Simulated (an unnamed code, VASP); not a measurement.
**Re in VASP and in the unnamed code**

```xyz
4
Lattice="2.7767 0.0000 0.0000 -1.3884 2.4047 0.0000 0.0000 0.0000 8.9505" Properties=species:S:1:pos:R:3 pbc="T T T"
Re    0.0000    0.0000    0.0000
Re    0.0000    1.6031    2.2376
Re    0.0000    0.0000    4.4753
Re    1.3884    0.8016    6.7129
```

Alike in both runs: functional PBE; k mesh 18 × 18 × 6; occupations gaussian, width 0.1 eV; no spin polarisation.

The unnamed code relaxed the structure, and its values are those at the end. VASP's run is a single point on that final structure, the one shown.

|  | VASP | unnamed code |
| --- | --- | --- |
| version | VASP 6.6.1 | unnamed code |
| potentials or method | VASP PAW PBE potentials, release 64 (Re) | scalar-relativistic, plane waves, PAW |
| plane-wave cutoff (eV) | 520 | 420 |
| valence electrons in the cell | 28 | 60 |

```csv
,VASP,unnamed code,unnamed code less VASP
gap on the k mesh at the Fermi level (eV),none,none,-
pressure (GPa),-0.5,0.0,+0.51
```

A gap of «none» marks a metal or a gap that the smearing closes. With one functional, cell and mesh, what is left measures potentials, basis and numerics. VASP's potentials hold 28 valence electrons a cell and the unnamed code's 60, so a difference there can come from the potentials and not from the codes.

Neither program's run includes spin-orbit coupling.

Run times:

|  | VASP | unnamed code |
| --- | --- | --- |
| wall time | not given | 41 s |
| run on | 1 core | 1 thread |
| processor | Intel Xeon 6975P-C (Granite Rapids) | not recorded |
| launch command | `mpirun -np 1 vasp_std > vasp.out` | `dft run input.yaml --threads 1 --pin off --max-ram 1228MiB --backend cpu --events-out ev --progress --plain --runs-dir out` |

Each run was timed once on a host shared with other jobs, which can slow it. The unnamed code's time covers its whole relaxation, of 5 steps. The unnamed code was a development build. These times show the scale of the cost.
